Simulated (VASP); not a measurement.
Crystal: Al3B2Sb.

```xyz
6
Lattice="3.5321 0.0000 0.0000 0.0000 3.5321 0.0000 0.0000 0.0000 7.8209" Properties=species:S:1:pos:R:3 pbc="T T T"
Al    0.0000    0.0000    3.9105
Al    1.7661    1.7661    0.0000
Al    1.7661    1.7661    3.9105
B     1.7661    1.7661    1.9056
B     1.7661    1.7661    5.9154
Sb    0.0000    0.0000    0.0000
```

The cell was generated, and may not be a known phase.

* Program: VASP 6.6.1
* Task: relaxation of cell and atoms
* Functional: PBE
* Potentials or basis: VASP PAW PBE potentials, release 64 (Al, B, Sb)
* Cutoff: 500 eV
* k mesh: 5 × 5 × 2
* Occupations: gaussian, width 0.2 eV
* Spin: no spin polarisation

At the start: pressure 22.9 GPa; volume 16.26 Å³/atom.

Where does the relaxation end?

Over 7 steps the energy falls by 291.2 meV/atom and the volume is 20.90 Å³/atom (+28.5 %); space group P4/mmm (No. 123, to 0.1 Å) before and after.

Step by step:
```
step  energy change (eV)  largest force (eV/Å)  pressure (GPa)  volume (Å³)
   1              0.0000                1.6962           22.89        97.57
   2             -1.5663                0.6312           -3.96       134.14
   3             -1.6946                0.2903           -0.05       123.95
   4             -1.6948                0.3136           -0.31       124.53
   5             -1.7449                0.1294            0.39       124.73
   6             -1.7455                0.1515            0.31       124.72
   7             -1.7472                0.0078           -0.01       125.40
```

Final structure:
```xyz
6
Lattice="3.9198 0.0000 0.0000 0.0000 3.9198 0.0000 0.0000 0.0000 8.1616" Properties=species:S:1:pos:R:3 pbc="T T T"
Al    0.0000    0.0000    4.0808
Al    1.9599    1.9599    8.1616
Al    1.9599    1.9599    4.0808
B     1.9599    1.9599    2.0363
B     1.9599    1.9599    6.1253
Sb    0.0000    0.0000    8.1616
```

Caveat: the k points lie up to 0.38 Å⁻¹ apart in the final cell, too coarse for converged energies and pressures of a metal; the volume moved by over 15 % at a fixed basis, so the end points are rough.

Run time: the PBE cell relaxation behind this (6 atoms in its input) needed 94 s of wall time on one MPI rank of Intel Xeon 8481C. The command was `mpirun -np 1 vasp_std > vasp.out`. The host was shared with other jobs.
